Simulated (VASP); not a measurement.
# Sn (Immm) in VASP: a series of runs

Sn is run at these levels: PBEsol+D4, PBEsol+D3(BJ); tasks: relaxation of cell and atoms, single point.

Everything below comes from runs of VASP 6.6.1. Logs are shortened: lines on timing, memory, paths and dates and some standing lists are left out, and cuts for length are marked.

## (1) The cell of the first run

It takes space group Immm (No. 71, orthorhombic). Conventional cell: a = 3.453 Å, b = 3.551 Å, c = 4.677 Å, α = 90.00°, β = 90.00°, γ = 90.00°. Within 4.7 Å of Sn (site symmetry mmm) lie 14 Sn at 3.41 to 4.68 Å.

## (2) Relaxation of cell and atoms, PBEsol+D4

INCAR reads:

```
PREC = Accurate
ENCUT = 600
EDIFF = 1E-6
ISMEAR = -1
SIGMA = 0.05
LREAL = False
LASPH = True
NELM = 100
ALGO = Normal
ISIF = 3
LWAVE = False
LCHARG = False
GGA = PS
IVDW = 13
IBRION = 2
NSW = 60
EDIFFG = -0.01
```

KPOINTS reads:

```
regular mesh
0
Gamma
  11 11 11
```

POSCAR reads:

```
Sn
1.0
   -1.7265390000      1.7755470000      2.3383420000
    1.7265390000     -1.7755470000      2.3383420000
    1.7265390000      1.7755470000     -2.3383420000
Sn
1
Direct
    0.0000000000      0.0000000000      0.0000000000
```

Potentials or basis: VASP PAW PBE potentials, release 64 (Sn_d).

Started as:

```
$ cat potpaw_PBE.64/Sn_d/POTCAR > POTCAR
$ mpirun -np 1 vasp_std > vasp.out
```

OUTCAR:

```text
PREC = Accurate
   ENCUT = 600
   EDIFF = 1E-6
   ISMEAR = -1
   LREAL = False
   LASPH = True
   NELM = 100
   ISIF = 3
   GGA = PS
   IVDW = 13
   IBRION = 2
   NSW = 60
   EDIFFG = -0.01

 ion  position               nearest neighbor table
   1  0.000  0.000  0.000-

  LATTYP: Found a body centered orthorhombic cell.
 ALAT       =     3.4530780000
 B/A-ratio  =     1.0283851103
 C/A-ratio  =     1.3543522620

  Lattice vectors:

 A1 = (  -1.7265390000,   1.7755470000,   2.3383420000)
 A2 = (   1.7265390000,  -1.7755470000,   2.3383420000)
 A3 = (   1.7265390000,   1.7755470000,  -2.3383420000)

Analysis of symmetry for initial positions (statically):
=====================================================================
 Subroutine PRICEL returns:
 Original cell was already a primitive cell.

 Routine SETGRP: Setting up the symmetry group for a
 body centered orthorhombic supercell.

 Subroutine GETGRP returns: Found  8 space group operations
 (whereof  8 operations were pure point group operations)
 out of a pool of  8 trial point group operations.

The static configuration has the point symmetry D_2h.

Analysis of symmetry for dynamics (positions and initial velocities):
=====================================================================
 Subroutine PRICEL returns:
 Original cell was already a primitive cell.

 Routine SETGRP: Setting up the symmetry group for a
 body centered orthorhombic supercell.

 Subroutine GETGRP returns: Found  8 space group operations
 (whereof  8 operations were pure point group operations)
 out of a pool of  8 trial point group operations.

The dynamic configuration has the point symmetry D_2h.

 Subroutine INISYM returns: Found  8 space group operations
 (whereof  8 operations are pure point group operations),
 and found     1 'primitive' translations

----------------------------------------------------------------------------------------

                                     Primitive cell

  volume of cell :      28.6732

  direct lattice vectors                    reciprocal lattice vectors
    -1.726539000  1.775547000  2.338342000     0.000000000  0.281603359  0.213826720
     1.726539000 -1.775547000  2.338342000     0.289596702  0.000000000  0.213826720
     1.726539000  1.775547000 -2.338342000     0.289596702  0.281603359  0.000000000

  length of vectors
     3.406075069  3.406075069  3.406075069     0.353584952  0.359983494  0.403938983

  position of ions in fractional coordinates (direct lattice)
     0.000000000  0.000000000  0.000000000

  ion indices of the primitive-cell ions
   primitive index   ion index
                 1           1

----------------------------------------------------------------------------------------

 KPOINTS: regular mesh

Automatic generation of k-mesh.
 Grid dimensions read from file:
 generate k-points for:   11   11   11

 Generating k-lattice:

  Cartesian coordinates                     Fractional coordinates (reciprocal lattice)
     0.000000000  0.025600305  0.019438793     0.090909091  0.000000000 -0.000000000
     0.026326973  0.000000000  0.019438793     0.000000000  0.090909091  0.000000000
     0.026326973  0.025600305  0.000000000    -0.000000000  0.000000000  0.090909091

  Length of vectors
     0.032144087  0.032725772  0.036721726

  Shift w.r.t. Gamma in fractional coordinates (k-lattice)
     0.000000000  0.000000000  0.000000000

 Subroutine IBZKPT returns following result:
 ===========================================

 Found    216 irreducible k-points:

 Following reciprocal coordinates:
            Coordinates               Weight
  0.000000  0.000000  0.000000      1.000000
  0.090909  0.000000  0.000000      4.000000
  0.181818 -0.000000  0.000000      4.000000
  0.272727  0.000000  0.000000      4.000000
  0.363636 -0.000000  0.000000      4.000000
  0.454545  0.000000  0.000000      4.000000
[... 16 lines left out ...]
  0.454545  0.181818  0.000000      8.000000
 -0.454545  0.181818  0.000000      8.000000
 [... further k-points ...]
   k-points           NKPTS =    216   k-points in BZ     NKDIM =    216   number of bands    NBANDS=     11
   number of dos      NEDOS =    301   number of ions     NIONS =      1
   total plane-waves  NPLWV =  21952
   dimension x,y,z NGX =    28 NGY =   28 NGZ =   28
   dimension x,y,z NGXF=    56 NGYF=   56 NGZF=   56
   ions per type =               1
   NGX,Y,Z   is equivalent  to a cutoff of  13.67, 13.67, 13.67 a.u.
   NGXF,Y,Z  is equivalent  to a cutoff of  27.33, 27.33, 27.33 a.u.
 SYSTEM =  unknown system
   PREC   = accura    normal or accurate (medium, high low for compatibility)
   ISTART =      0    job   : 0-new  1-cont  2-samecut
   ICHARG =      2    charge: 1-file 2-atom 10-const
   ISPIN  =      1    spin polarized calculation?
   LNONCOLLINEAR =      F non collinear calculations
   LSORBIT =      F    spin-orbit coupling
   LASPH  =      T    aspherical Exc in radial PAW
   ENCUT  =  600.0 eV  44.10 Ry    6.64 a.u.   6.80  6.80  6.80*2*pi/ulx,y,z
   NELM   =    100;   NELMIN=  2; NELMDL= -5     # of ELM steps
   EDIFF  = 0.1E-05   stopping-criterion for ELM
   LREAL  =      F    real-space projection
   EDIFFG = -.1E-01   stopping-criterion for IOM
   NSW    =     60    number of steps for IOM
   IBRION =      2    ionic relax: 0-MD 1-quasi-New 2-CG
   NFREE  =      1    steps in history (QN), initial steepest desc. (CG)
   ISIF   =      3    stress and relaxation
   ISYM   =      2    0-nonsym 1-usesym 2-fastsym
   POTIM  = 0.5000    time-step for ionic-motion
   TEBEG  =    0.0;   TEEND  =   0.0 temperature during run
   PSTRESS=    0.0 pullay stress
   NELECT =      14.0000    total number of electrons
   NUPDOWN=      -1.0000    fix difference up-down
   EMIN   =  10.00;   EMAX   =-10.00  energy-range for DOS
   EFERMI =   0.00;   METHOD = LEGACY
   ISMEAR =    -1;   SIGMA  =   0.05  broadening in eV -4-tet -1-fermi 0-gaus
   EFERMI_NEDOS =   21; number of points for ismear=-14 and -15
   IALGO  =     38    algorithm
   IMIX   =      4    mixing-type and parameters
     AMIX     =   0.40;   BMIX     =  1.00
     AMIX_MAG =   1.60;   BMIX_MAG =  1.00
  volume/ion in A,a.u.               =      28.67       193.50
  Fermi-wavevector in a.u.,A,eV,Ry     =   1.289116  2.436076 22.610433  1.661820
  Thomas-Fermi vector in A             =   2.421028
   LORBIT       =      0    0 simple, 1 ext, 2 COOP (PROOUT), +10 PAW based schemes
   GGA     = PS    functional components
   LHFCALC =     F    Hartree Fock is set to
   AEXX    =    0.0000 exact exchange contribution
   IVDW    =    13    specifies the selected vdW correction
   LEPSILON=     F    determine dielectric tensor
   LRPA    =     F    only Hartree local field effects (RPA)
 conjugate gradient relaxation of ions
 non-spin polarized calculation
  energy-cutoff  :      600.00
  volume of cell :       28.67
 maximum number of plane-waves:       971
   NGX = 13   NGY = 13   NGZ = 13

--------------------------------------- Ionic step        1  -------------------------------------------

 number of electron      13.9999998 magnetization

 Free energy of the ion-electron system (eV)
  ---------------------------------------------------
  ext. energy  EPLUGINS =         0.00000000
  ---------------------------------------------------
  free energy    TOTEN  =        -4.21320320 eV

  energy without entropy =       -4.20969092  energy(sigma->0) =       -4.21144706

------------------------ aborting loop because EDIFF is reached ----------------------------------------

  DFT-D4 for vdW energy calculation

  Edisp (eV):   -0.23323

  FORCE on cell =-STRESS in cart. coord.  units (eV):
  Direction    XX          YY          ZZ          XY          YZ          ZX
  --------------------------------------------------------------------------------------
  -------------------------------------------------------------------------------------
  Total      -0.76311    -1.05425    -0.81041     0.00000     0.00000     0.00000
  in kB     -42.64062   -58.90841   -45.28350     0.00000     0.00000     0.00000
  external pressure =      -48.94 kB  Pullay stress =        0.00 kB
[... 94 lines left out ...]
  FREE ENERGIE OF THE ION-ELECTRON SYSTEM (eV)
  ---------------------------------------------------
  free  energy   TOTEN  =        -4.4952484745 eV

  energy  without entropy=       -4.4909386967  energy(sigma->0) =       -4.49309359

[... ionic steps 4 to 16 ...]

--------------------------------------- Ionic step       17  -------------------------------------------

 number of electron      13.9999999 magnetization

------------------------ aborting loop because EDIFF is reached ----------------------------------------

  DFT-D4 for vdW energy calculation

  Edisp (eV):   -0.25851
[... 67 lines left out ...]
  energy  without entropy=       -4.4915506183  energy(sigma->0) =       -4.49394528

--------------------------------------- Ionic step       19  -------------------------------------------

 number of electron      13.9999999 magnetization

 Free energy of the ion-electron system (eV)
  ---------------------------------------------------
  ext. energy  EPLUGINS =         0.00000000
  ---------------------------------------------------
  free energy    TOTEN  =        -4.23814000 eV

  energy without entropy =       -4.23339466  energy(sigma->0) =       -4.23576733

 E-fermi :   8.5642     XC(G=0): -10.7351

 val. band max:        8.5205794406   @ k =   0.1818   0.1818   0.0909
 cond. band min:       8.5834043626   @ k =  -0.3636   0.1818  -0.0000
 fundamental gap:      0.0628249220
 Fermi energy:         8.5642369078

 k-point     1 :       0.0000    0.0000    0.0000
  band No.  band energies     occupation
      1     -12.8863      2.00000
      2     -12.8860      2.00000
      3     -12.8577      2.00000
      4     -12.8018      2.00000
      5     -12.7683      2.00000
      6      -2.9282      2.00000
      7      16.6417      0.00000
      8      16.7219      0.00000
      9      16.7322      0.00000
     10      19.2844      0.00000
     11      20.7149      0.00000
[... 309 lines left out ...]
 k-point    24 :      -0.4545    0.1818    0.0000
  band No.  band energies     occupation
      1     -12.9045      2.00000
      2     -12.8475      2.00000
      3     -12.8076      2.00000
      4     -12.7498      2.00000
      5     -12.6937      2.00000
      6       0.9343      2.00000
      7       6.1510      2.00000
      8      11.3424      0.00000
      9      12.9616      0.00000
     10      16.1408      0.00000
     11      21.6607      0.00000

 [... further k-points ...]

------------------------ aborting loop because EDIFF is reached ----------------------------------------

  DFT-D4 for vdW energy calculation

  Edisp (eV):   -0.25820

  FORCE on cell =-STRESS in cart. coord.  units (eV):
  Direction    XX          YY          ZZ          XY          YZ          ZX
  --------------------------------------------------------------------------------------
  -------------------------------------------------------------------------------------
  Total       0.00032    -0.00551    -0.00808     0.00000     0.00000     0.00000
  in kB       0.02002    -0.34124    -0.50057     0.00000     0.00000     0.00000
  external pressure =       -0.27 kB  Pullay stress =        0.00 kB
[... 16 lines left out ...]
  FREE ENERGIE OF THE ION-ELECTRON SYSTEM (eV)
  ---------------------------------------------------
  free  energy   TOTEN  =        -4.4963382806 eV

  energy  without entropy=       -4.4915929376  energy(sigma->0) =       -4.49396561

 reached required accuracy - stopping structural energy minimisation
```

It took 7.7 min on 1 thread of Intel Xeon Platinum 8259CL at 2.50GHz (Skylake/Cascade Lake), shared host; peak memory 0.24 GiB.

Results:

| Property | Result |
| --- | --- |
| Free energy | -4.4963 eV |
| Relaxed volume | 25.87 Å³/atom |
| Relaxed cell | a = 3.299 Å, b = 3.299 Å, c = 3.299 Å, α = 118.71°, β = 118.68°, γ = 92.28° |
| Space group after relaxing (to 0.1 Å) | I4/mmm (No. 139) |
| Energy gained by relaxing | 49.9 meV/atom |
| Ionic steps | 19 |
| Pressure after relaxing | 0.0 GPa |
| Band gap on the k mesh | zero (bands 7 and 8 overlap by 10.08 eV) |
| Dispersion energy per atom | -0.258 eV |

The path:
```csv
step,energy change (eV),largest force (eV/Å),pressure (GPa),volume (Å³)
1,0.0000,0.0000,-4.89,28.67
2,-0.0457,0.0000,1.68,25.19
3,-0.0488,0.0000,0.13,25.82
4,-0.0488,0.0000,-0.04,25.88
5,-0.0496,0.0000,-0.04,25.89
6,-0.0498,0.0000,-0.05,25.90
7,-0.0498,0.0000,-0.08,25.90
8,-0.0498,0.0000,-0.08,25.90
9,-0.0498,0.0000,-0.07,25.90
10,-0.0498,0.0000,0.04,25.85
11,-0.0498,0.0000,0.06,25.82
12,-0.0498,0.0000,0.22,25.77
13,-0.0498,0.0000,0.12,25.81
14,-0.0498,0.0000,0.13,25.82
15,-0.0498,0.0000,0.06,25.82
16,-0.0498,0.0000,0.07,25.82
17,-0.0499,0.0000,0.09,25.84
18,-0.0499,0.0000,-0.05,25.88
19,-0.0499,0.0000,-0.03,25.87
```

Final structure:
```
Sn
1.0
    -1.68160    1.68234    2.28593
     1.68160   -1.68234    2.28593
     1.68160    1.68234   -2.28593
Sn
1
Direct
  0.00000 0.00000 0.00000
```

Levels at points of the mesh, in eV from the Fermi level:
```tsv
k point	band 5	band 6	band 7	band 8	band 9	band 10
(0.00, 0.00, 0.00)	-21.33	-11.49	8.08	8.16	8.17	10.72
```

Caveat: the PAW data sets were made with another functional, which shifts forces and pressure a little; spin-orbit coupling is left out, which moves the levels of the heavy elements.

## (3) Single point, PBEsol+D3(BJ) (35.84 Å³/atom)

This run uses another cell than the first one, of 35.84 Å³/atom.

INCAR reads:

```
PREC = Accurate
ENCUT = 500
EDIFF = 1E-6
ISMEAR = -5
SIGMA = 0.1
LREAL = False
LASPH = True
NELM = 120
ALGO = Normal
ISIF = 2
LWAVE = False
LCHARG = False
GGA = PS
IVDW = 12
NBANDS = 13
GGA_COMPAT = False
```

KPOINTS is that of step 2.

POSCAR reads:

```
Sn
1.0
   -1.8598577600      1.9126500250      2.5189025600
    1.8598577600     -1.9126500250      2.5189025600
    1.8598577600      1.9126500250     -2.5189025600
Sn
1
Direct
    0.0000000000      0.0000000000      0.0000000000
```

Potentials or basis: VASP PAW PBE potentials, release 64 (Sn_d).

Started as:

```
$ cat potpaw_PBE.64/Sn_d/POTCAR > POTCAR
$ mpirun -np 1 vasp_std > vasp.out
```

Run time: 58 s. Hardware: 1 thread of Intel Xeon Platinum 8259CL at 2.50GHz (Skylake/Cascade Lake), shared host; peak memory 0.23 GiB.

The run converged. Its results:

| Property | Result |
| --- | --- |
| Free energy | -4.3309 eV |
| Pressure | -5.2 GPa |
| Band gap on the k mesh | zero (bands 7 and 8 overlap by 6.68 eV) |
| Dispersion energy per atom | -0.417 eV |

Stress tensor (GPa, compression positive):
```
-5.03  0.00  0.00
 0.00 -5.65  0.00
 0.00  0.00 -4.78
```

Levels at points of the mesh, in eV from the Fermi level:
```
           k point  band 3  band 4  band 5  band 6  band 7  band 8  band 9  band 10  band 11  band 12
(0.00, 0.00, 0.00)  -21.45  -21.43  -21.42   -9.45    5.40    5.54    5.79     9.93    10.11    10.21
```

Caveat: the cell stands under tension; the PAW data sets were made with another functional, which shifts forces and pressure a little; spin-orbit coupling is left out, which moves the levels of the heavy elements; tetrahedron occupations give inexact forces and stress in metals.

The gap in the log of VASP goes by the Fermi energy; the results here count the filled bands.